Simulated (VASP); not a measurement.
Here is a VASP 6.6.1 calculation.

INCAR

```
SYSTEM = Zr3S2
ALGO = Normal ; EDIFF = 1E-6
EDIFFG = -0.025 ; ENCUT = 600
GGA = PE ; IBRION = 2
ISIF = 3 ; ISMEAR = 0
LASPH = .TRUE. ; LCHARG = .FALSE.
LREAL = .FALSE. ; LWAVE = .FALSE.
NELM = 80 ; NSW = 80
PREC = Accurate ; SIGMA = 0.2
```

File KPOINTS:

```
k-points
0
G
  4 4 4
  0 0 0
```

POSCAR

```
Zr3S2
1.0
   -1.6625840870     -3.2276179008      4.0582227386
   -1.6397386118      3.2598355482      4.0924733103
   -6.7423844998     -0.0237329417     -0.0555858556
Zr S
6 4
Direct
    0.6866126034      0.6963776570      0.6502572133
    0.6959451417      0.6655930857      0.1668274755
    0.2874636035      0.2985722114      0.8622873969
    0.3104372171      0.3004891199      0.3582103848
   -0.0088258199      0.0196999152      0.7452421046
   -0.0140962547      0.0188408096      0.2501068674
    0.7542368269      0.2763461456      0.4994394394
    0.6858047803      0.2683139036      0.0113583183
    0.2921181923      0.7335887124      0.4703231834
    0.3103037093      0.7221784396     -0.0140523835
```

Potentials or basis: VASP PAW PBE potentials, release 64 (Zr_sv, S).

The run is started by

```bash
$ cat potpaw_PBE.64/Zr_sv/POTCAR potpaw_PBE.64/S/POTCAR > POTCAR
$ mpirun -np 1 vasp_std > vasp.out
```

Task: Predict the relaxed volume.

Result: 19.00 Å³/atom.

Task: What does it give for the band gap on the k mesh?

Result: Zero (bands 48 and 49 overlap by 0.45 eV).

Task: What does it give for the relaxed cell?

Result: a = 6.416 Å, b = 5.103 Å, c = 6.590 Å, α = 71.26°, β = 75.16°, γ = 70.62°.

The path:
```
step  energy change (eV)  largest force (eV/Å)  pressure (GPa)  volume (Å³)
   1              0.0000                3.6813            9.11       178.85
   3             -0.8538                0.7930           -2.67       192.83
   5             -1.0267                0.6119            0.32       187.45
   7             -1.1008                0.3445            0.00       187.60
   9             -1.1742                0.4066            0.46       186.97
  11             -1.2257                0.4790            1.15       186.43
  13             -1.1953                2.1760           -0.04       191.71
  15             -1.3933                1.0645           -0.15       190.00
  17             -1.3852                1.5599           -1.31       195.72
  19             -1.6485                1.0602           -0.38       191.87
  21             -1.8444                0.8181            0.79       190.21
  23             -1.9605                0.5942           -0.35       191.70
  25             -2.0156                0.3034            0.00       190.99
  27             -2.0501                0.2846           -0.13       190.98
  29             -2.0749                0.2601           -0.23       190.78
  31             -2.0881                0.1916            0.19       189.89
  33             -2.0980                0.1466           -0.18       190.28
  35             -2.1039                0.1058            0.18       189.65
  37             -2.1069                0.0918           -0.16       190.14
  39             -2.1084                0.0306            0.13       189.70
  41             -2.1087                0.0263           -0.10       190.09
  42             -2.1087                0.0244           -0.06       190.02
```

Caveat: a cell axis changed by over 15 % at a fixed basis, so the end point is rough.

The PBE cell relaxation behind this (10 atoms in its input) took 2.8 h on one MPI rank of Intel Xeon 6975P-C (Granite Rapids). The host was shared, so the time is rough.
